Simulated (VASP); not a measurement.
# Zr2Te3O in VASP: single point with PBE

Aim: the single point of Zr2Te3O with PBE.

Everything below comes from runs of VASP 6.6.1. Logs are shortened: lines on timing, memory, paths and dates and some standing lists are left out, and cuts for length are marked.

### Step 1. The cell of the first run

The typed cell holds 6 atoms: a = 6.185 Å, b = 6.185 Å, c = 4.717 Å, α = 90.00°, β = 90.00°, γ = 120.00°.

The cell was generated, and may not be a known phase.

### Step 2. Single point, PBE

Contents of INCAR:

```
  PREC = Accurate
  ENCUT = 600
  EDIFF = 1E-6
  ISMEAR = 0
  SIGMA = 0.15
  LREAL = False
  LASPH = True
  NELM = 120
  ALGO = Normal
  ISIF = 2
  LWAVE = False
  LCHARG = True
  GGA = PE
  LELF = True
  LVHAR = True
  NBANDS = 33
  GGA_COMPAT = False
```

Contents of KPOINTS:

```
Automatic mesh
0
Gamma
  3 3 2
```

Contents of POSCAR:

```
Zr2Te3O
1.0
    6.1852202277      0.0000000031      0.0000000000
   -3.0926101165      5.3565578437      0.0000000000
    0.0000000000      0.0000000000      4.7166110001
Zr Te O
2 3 1
Direct
    0.3333333333      0.6666666667      0.5000882204
    0.6666666667      0.3333333333      0.4999117796
    0.5000000000      0.5000000000      0.0000000000
    0.5000000000      0.0000000000      0.0000000000
    0.0000000000      0.5000000000      0.0000000000
    0.0000000000      0.0000000000      0.5000000000
```

Potentials or basis: VASP PAW PBE potentials, release 64 (Zr_sv, Te, O).

Run with:

```sh
$ cat potpaw_PBE.64/Zr_sv/POTCAR potpaw_PBE.64/Te/POTCAR potpaw_PBE.64/O/POTCAR > POTCAR
$ mpirun -np 1 vasp_std > vasp.out
```

OUTCAR:

```text
PREC = Accurate
   ENCUT = 600
   EDIFF = 1E-6
   ISMEAR = 0
   LREAL = False
   LASPH = True
   NELM = 120
   ISIF = 2
   GGA = PE

 ion  position               nearest neighbor table
   1  0.333  0.667  0.500-   5 2.96   4 2.96   3 2.96   5 2.96   4 2.96   3 2.96   2 3.57   2 3.57
                             2 3.57
   2  0.667  0.333  0.500-   5 2.96   4 2.96   3 2.96   5 2.96   4 2.96   3 2.96   1 3.57   1 3.57
                             1 3.57
   3  0.500  0.500  0.000-   1 2.96   2 2.96   1 2.96   2 2.96   5 3.09   5 3.09   4 3.09   4 3.09

   4  0.500  0.000  0.000-   1 2.96   2 2.96   1 2.96   2 2.96   3 3.09   3 3.09   5 3.09   5 3.09

   5  0.000  0.500  0.000-   1 2.96   2 2.96   1 2.96   2 2.96   3 3.09   3 3.09   4 3.09   4 3.09

   6  0.000  0.000  0.500-

  LATTYP: Found a hexagonal cell.
 ALAT       =     6.1852202277
 C/A-ratio  =     0.7625615300

  Lattice vectors:

 A1 = (   6.1852202277,   0.0000000031,   0.0000000000)
 A2 = (  -3.0926101165,   5.3565578437,   0.0000000000)
 A3 = (   0.0000000000,   0.0000000000,   4.7166110001)

Analysis of symmetry for initial positions (statically):
=====================================================================
 Subroutine PRICEL returns:
 Original cell was already a primitive cell.

 Routine SETGRP: Setting up the symmetry group for a
 hexagonal supercell.

 Subroutine GETGRP returns: Found 12 space group operations
 (whereof 12 operations were pure point group operations)
 out of a pool of 24 trial point group operations.

The static configuration has the point symmetry D_3d.

Analysis of symmetry for dynamics (positions and initial velocities):
=====================================================================
 Subroutine PRICEL returns:
 Original cell was already a primitive cell.

 Routine SETGRP: Setting up the symmetry group for a
 hexagonal supercell.

 Subroutine GETGRP returns: Found 12 space group operations
 (whereof 12 operations were pure point group operations)
 out of a pool of 24 trial point group operations.

The dynamic configuration has the point symmetry D_3d.

 Subroutine INISYM returns: Found 12 space group operations
 (whereof 12 operations are pure point group operations),
 and found     1 'primitive' translations

----------------------------------------------------------------------------------------

                                     Primitive cell

  volume of cell :     156.2683

  direct lattice vectors                    reciprocal lattice vectors
     6.185220228  0.000000003  0.000000000     0.161675731  0.093343527  0.000000000
    -3.092610116  5.356557844  0.000000000    -0.000000000  0.186687053  0.000000000
     0.000000000  0.000000000  4.716611000     0.000000000  0.000000000  0.212016637

  length of vectors
     6.185220228  6.185220228  4.716611000     0.186687053  0.186687053  0.212016637

  position of ions in fractional coordinates (direct lattice)
     0.333333333  0.666666667  0.500088220
     0.666666667  0.333333333  0.499911780
     0.500000000  0.500000000  0.000000000
     0.500000000  0.000000000  0.000000000
     1.000000000  0.500000000  0.000000000
     0.000000000  0.000000000  0.500000000

  ion indices of the primitive-cell ions
   primitive index   ion index
                 1           1
                 2           2
                 3           3
                 4           4
                 5           5
                 6           6

----------------------------------------------------------------------------------------

 KPOINTS: Automatic mesh

Automatic generation of k-mesh.
 Grid dimensions read from file:
 generate k-points for:    3    3    2

 Generating k-lattice:

  Cartesian coordinates                     Fractional coordinates (reciprocal lattice)
     0.053891910  0.031114509  0.000000000     0.333333333  0.000000000  0.000000000
    -0.000000000  0.062229018  0.000000000     0.000000000  0.333333333  0.000000000
     0.000000000  0.000000000  0.106008318     0.000000000  0.000000000  0.500000000

  Length of vectors
     0.062229018  0.062229018  0.106008318

  Shift w.r.t. Gamma in fractional coordinates (k-lattice)
     0.000000000  0.000000000  0.000000000

 Subroutine IBZKPT returns following result:
 ===========================================

 Found      6 irreducible k-points:

 Following reciprocal coordinates:
            Coordinates               Weight
  0.000000  0.000000  0.000000      1.000000
  0.333333  0.000000  0.000000      6.000000
  0.333333  0.333333  0.000000      2.000000
  0.000000  0.000000  0.500000      1.000000
  0.333333  0.000000  0.500000      6.000000
  0.333333  0.333333  0.500000      2.000000
   k-points           NKPTS =      6   k-points in BZ     NKDIM =      6   number of bands    NBANDS=     33
   number of dos      NEDOS =    301   number of ions     NIONS =      6
   total plane-waves  NPLWV = 100000
   dimension x,y,z NGX =    50 NGY =   50 NGZ =   40
   dimension x,y,z NGXF=   100 NGYF=  100 NGZF=   80
   ions per type =               2   3   1
   NGX,Y,Z   is equivalent  to a cutoff of  13.44, 13.44, 14.10 a.u.
   NGXF,Y,Z  is equivalent  to a cutoff of  26.88, 26.88, 28.20 a.u.
 SYSTEM =  unknown system
   PREC   = accura    normal or accurate (medium, high low for compatibility)
   ISTART =      0    job   : 0-new  1-cont  2-samecut
   ICHARG =      2    charge: 1-file 2-atom 10-const
   ISPIN  =      1    spin polarized calculation?
   LNONCOLLINEAR =      F non collinear calculations
   LSORBIT =      F    spin-orbit coupling
   LASPH  =      T    aspherical Exc in radial PAW
   ENCUT  =  600.0 eV  44.10 Ry    6.64 a.u.  12.35 12.35  9.42*2*pi/ulx,y,z
   NELM   =    120;   NELMIN=  2; NELMDL= -5     # of ELM steps
   EDIFF  = 0.1E-05   stopping-criterion for ELM
   LREAL  =      F    real-space projection
   EDIFFG = 0.1E-04   stopping-criterion for IOM
   NSW    =      0    number of steps for IOM
   IBRION =     -1    ionic relax: 0-MD 1-quasi-New 2-CG
   NFREE  =      0    steps in history (QN), initial steepest desc. (CG)
   ISIF   =      2    stress and relaxation
   ISYM   =      2    0-nonsym 1-usesym 2-fastsym
   POTIM  = 0.5000    time-step for ionic-motion
   TEBEG  =    0.0;   TEEND  =   0.0 temperature during run
   PSTRESS=    0.0 pullay stress
   NELECT =      48.0000    total number of electrons
   NUPDOWN=      -1.0000    fix difference up-down
   EMIN   =  10.00;   EMAX   =-10.00  energy-range for DOS
   EFERMI =   0.00;   METHOD = LEGACY
   ISMEAR =     0;   SIGMA  =   0.15  broadening in eV -4-tet -1-fermi 0-gaus
   EFERMI_NEDOS =   21; number of points for ismear=-14 and -15
   IALGO  =     38    algorithm
   IMIX   =      4    mixing-type and parameters
     AMIX     =   0.40;   BMIX     =  1.00
     AMIX_MAG =   1.60;   BMIX_MAG =  1.00
  volume/ion in A,a.u.               =      26.04       175.76
  Fermi-wavevector in a.u.,A,eV,Ry     =   1.104583  2.087359 16.600508  1.220103
  Thomas-Fermi vector in A             =   2.241058
   LORBIT       =      0    0 simple, 1 ext, 2 COOP (PROOUT), +10 PAW based schemes
   GGA     = PE    functional components
   LHFCALC =     F    Hartree Fock is set to
   AEXX    =    0.0000 exact exchange contribution
   IVDW    =     0    specifies the selected vdW correction
   LEPSILON=     F    determine dielectric tensor
   LRPA    =     F    only Hartree local field effects (RPA)
 non-spin polarized calculation
 Gauss-broadening in eV      SIGMA  =   0.15
  energy-cutoff  :      600.00
  volume of cell :      156.27
 maximum number of plane-waves:      5287
 NGX is ok and might be reduce to    50
   NGX = 25   NGY = 25   NGZ = 19

 number of electron      48.0000003 magnetization

 Free energy of the ion-electron system (eV)
  ---------------------------------------------------
  ext. energy  EPLUGINS =         0.00000000
  ---------------------------------------------------
  free energy    TOTEN  =       -30.42196996 eV

  energy without entropy =      -30.32607152  energy(sigma->0) =      -30.37402074

 E-fermi :   6.6060     XC(G=0):  -9.6811

 val. band max:        6.5867191300   @ k =   0.3333   0.0000   0.5000
 cond. band min:       6.6631191630   @ k =   0.3333   0.0000   0.0000
 fundamental gap:      0.0764000331
 Fermi energy:         6.6059667838

 k-point     1 :       0.0000    0.0000    0.0000
  band No.  band energies     occupation
      1     -43.1677      2.00000
      2     -43.1497      2.00000
      3     -21.2870      2.00000
      4     -21.2870      2.00000
      5     -21.1806      2.00000
      6     -21.1586      2.00000
[... 25 lines left out ...]
     32       9.8394      0.00000
     33       9.8394      0.00000

 k-point     2 :       0.3333    0.0000    0.0000
  band No.  band energies     occupation
      1     -43.1639      2.00000
      2     -43.1535      2.00000
      3     -21.2933      2.00000
      4     -21.2643      2.00000
      5     -21.1819      2.00000
      6     -21.1703      2.00000
[... 25 lines left out ...]
     32       9.1968      0.00000
     33       9.7014      0.00000

 k-point     3 :       0.3333    0.3333    0.0000
  band No.  band energies     occupation
      1     -43.1587      2.00000
      2     -43.1587      2.00000
      3     -21.2995      2.00000
      4     -21.2232      2.00000
      5     -21.2232      2.00000
      6     -21.1562      2.00000
[... 25 lines left out ...]
     32       8.9300      0.00000
     33       8.9300      0.00000

 k-point     4 :       0.0000    0.0000    0.5000
  band No.  band energies     occupation
      1     -43.1674      2.00000
      2     -43.1489      2.00000
      3     -21.2840      2.00000
      4     -21.2840      2.00000
      5     -21.2110      2.00000
      6     -21.1596      2.00000
[... 25 lines left out ...]
     32       8.5921      0.00000
     33      10.8617      0.00000

 k-point     5 :       0.3333    0.0000    0.5000
  band No.  band energies     occupation
      1     -43.1635      2.00000
      2     -43.1528      2.00000
      3     -21.2900      2.00000
      4     -21.2609      2.00000
      5     -21.2001      2.00000
      6     -21.1785      2.00000
[... 25 lines left out ...]
     32       8.8433      0.00000
     33       9.6713      0.00000

 k-point     6 :       0.3333    0.3333    0.5000
  band No.  band energies     occupation
      1     -43.1581      2.00000
      2     -43.1581      2.00000
      3     -21.2959      2.00000
      4     -21.2198      2.00000
      5     -21.2198      2.00000
      6     -21.1852      2.00000
[... 25 lines left out ...]
     32       9.0085      0.00000
     33       9.0085      0.00000

------------------------ aborting loop because EDIFF is reached ----------------------------------------

  FORCE on cell =-STRESS in cart. coord.  units (eV):
  Direction    XX          YY          ZZ          XY          YZ          ZX
  --------------------------------------------------------------------------------------
  -------------------------------------------------------------------------------------
  Total        0.0270670      0.0270670     -0.3029734      0.0000000      0.0000000      0.0000000
  in kB        0.2775105      0.2775105     -3.1063047      0.0000000      0.0000000      0.0000000
  external PRESSURE =      -0.8504279 kB  Pullay stress =       0.0000000 kB

 VOLUME and BASIS-vectors are now :
 -----------------------------------------------------------------------------
  energy-cutoff  :      600.00
  volume of cell :      156.27
      direct lattice vectors                 reciprocal lattice vectors
     6.185220228  0.000000003  0.000000000     0.161675731  0.093343527  0.000000000
    -3.092610116  5.356557844  0.000000000    -0.000000000  0.186687053  0.000000000
     0.000000000  0.000000000  4.716611000     0.000000000  0.000000000  0.212016637

 POSITION                                       TOTAL-FORCE (eV/Angst)
 -----------------------------------------------------------------------------------
     -0.00000      3.57104      2.35872         0.000000      0.000000     -0.002727
      3.09261      1.78552      2.35789         0.000000     -0.000000      0.002727
      1.54631      2.67828      0.00000        -0.000000     -0.000000     -0.000000
      3.09261      0.00000      0.00000        -0.000000     -0.000000     -0.000000
     -1.54631      2.67828      0.00000        -0.000000     -0.000000     -0.000000
      0.00000      0.00000      2.35831        -0.000000     -0.000000     -0.000000
 -----------------------------------------------------------------------------------
    total drift:                                0.000000     -0.000000      0.000000

  FREE ENERGIE OF THE ION-ELECTRON SYSTEM (eV)
  ---------------------------------------------------
  free  energy   TOTEN  =       -30.4219699617 eV

  energy  without entropy=      -30.3260715184  energy(sigma->0) =      -30.37402074
```

Run time: 62 s. Hardware: 1 thread of Intel Xeon 8481C, shared host; peak memory 0.32 GiB.

What came out:

- Free energy: -30.4220 eV
- Pressure: -0.1 GPa
- Band gap on the k mesh: zero (bands 24 and 25 overlap by 0.91 eV)

Forces in eV/Å, atoms in the order of the input:
```
Zr   0.000  0.000 -0.003
Zr   0.000  0.000  0.003
Te   0.000  0.000  0.000
Te   0.000  0.000  0.000
Te   0.000  0.000  0.000
O    0.000  0.000  0.000
```

Caveat: the k points lie up to 0.67 Å⁻¹ apart, too coarse for converged energies and pressures of a metal; spin-orbit coupling is left out, which moves the levels of the heavy elements.

The gap in the log of VASP goes by the Fermi energy; the results here count the filled bands.